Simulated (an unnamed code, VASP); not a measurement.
Two plane-wave programs on As

```
As
1.0
    -2.91181    2.87929    2.89865
     2.91044   -2.88761    2.90634
     5.82069    5.76723   -0.00999
As
8
Cartesian
  0.2226 0.1926 0.2050
  3.1311 3.0719 3.1002
  2.6877 -0.2035 3.1084
  2.6872 5.5643 3.0975
  -0.2168 3.0859 2.6945
  5.6035 3.0854 2.6915
  6.0364 5.5630 2.6887
  0.2151 5.5637 2.6879
```

Change from the starting cell: cell x2, atoms moved at random (sigma 0.05 Å) and cell strained at random (1.5 %), then relaxed without symmetry.

Alike in both runs: functional PBE; k mesh 4 × 4 × 2; occupations gaussian, width 0.1 eV; no spin polarisation.

The unnamed code relaxed the structure, and its values are those at the end. VASP's run is a single point on that final structure, the one shown.

|  | VASP | unnamed code |
| --- | --- | --- |
| version | VASP 6.6.1 | unnamed code |
| potentials or method | VASP PAW PBE potentials, release 64 (As) | scalar-relativistic, plane waves, PAW |
| plane-wave cutoff (eV) | 520 | 420 |
| valence electrons in the cell | 40 | 120 |

```tsv
	VASP	unnamed code	unnamed code less VASP
gap on the k mesh at the Fermi level (eV)	1.09	1.10	+0.006
least direct gap on the mesh (eV)	1.45	1.46	+0.007
pressure (GPa)	0.2	0.0	-0.24
rms of the force components (eV/Å)	0.031	0.016	-0.0150
```

VASP's potentials hold 40 valence electrons a cell and the unnamed code's 120, so a difference there can come from the potentials and not from the codes.

Time and hardware:

- unnamed code: 215 s of wall time on 1 thread of an Intel Xeon at 2.5 GHz (Skylake/Cascade Lake), started by `dft run input.yaml --threads 1 --pin off --max-ram 2560MiB --backend cpu --events-out ev --progress --plain --runs-dir out`.

Each run was timed once on a shared host, so it is rough. The unnamed code's time covers its whole relaxation, of 6 steps. The unnamed code was a development build. These times show the scale of the cost.
